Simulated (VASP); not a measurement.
Runs of VASP 6.6.1 on Mg. The structure is that of space group P6_3/mmc (No. 194), or close to it. The cells are those of the table. 

```tsv
task	cell	cutoff (eV)	gap on the mesh (eV)	pressure (GPa)
single point	a = 3.273, b = 3.273, c = 5.210 Å, angles 90.0, 90.0, 120.0°, 2 atoms	600	none	-2.4
single point	a = 3.209, b = 3.209, c = 5.315 Å, angles 90.0, 90.0, 120.0°, 2 atoms	600	none	(b)
single point	a = 3.209, b = 3.209, c = 5.367 Å, angles 90.0, 90.0, 120.0°, 2 atoms	600	none	(a)
electric field gradients	a = 3.177, b = 3.177, c = 5.210 Å, angles 90.0, 90.0, 120.0°, 2 atoms	520	none	-0.5
single point	a = 3.209, b = 3.209, c = 5.262 Å, angles 90.0, 90.0, 120.0°, 2 atoms	600	none	-1.5
```

Alike in all rows: level PBEsol; potentials or basis VASP PAW PBE potentials, release 64 (Mg); no spin polarisation; k mesh 12 × 12 × 7; smearing fermi-dirac 0.08 eV.

Task: Estimate the missing entries.

Result: (a) -2.0; (b) -1.8.

Caveats: the PAW data sets were made with another functional, which shifts forces and pressure a little.

A gap of «none» marks levels without a gap at the run's occupations.

Run times: 5 timed runs behind this (inputs of 2 atoms) took 18 to 33 s of wall time each (median 20 s), on one MPI rank of Intel Xeon (Emerald Rapids) or Intel Xeon 8481C. Launch command: `mpirun -np 1 vasp_std > vasp.out`. The hosts were shared with other jobs, which can slow a run.
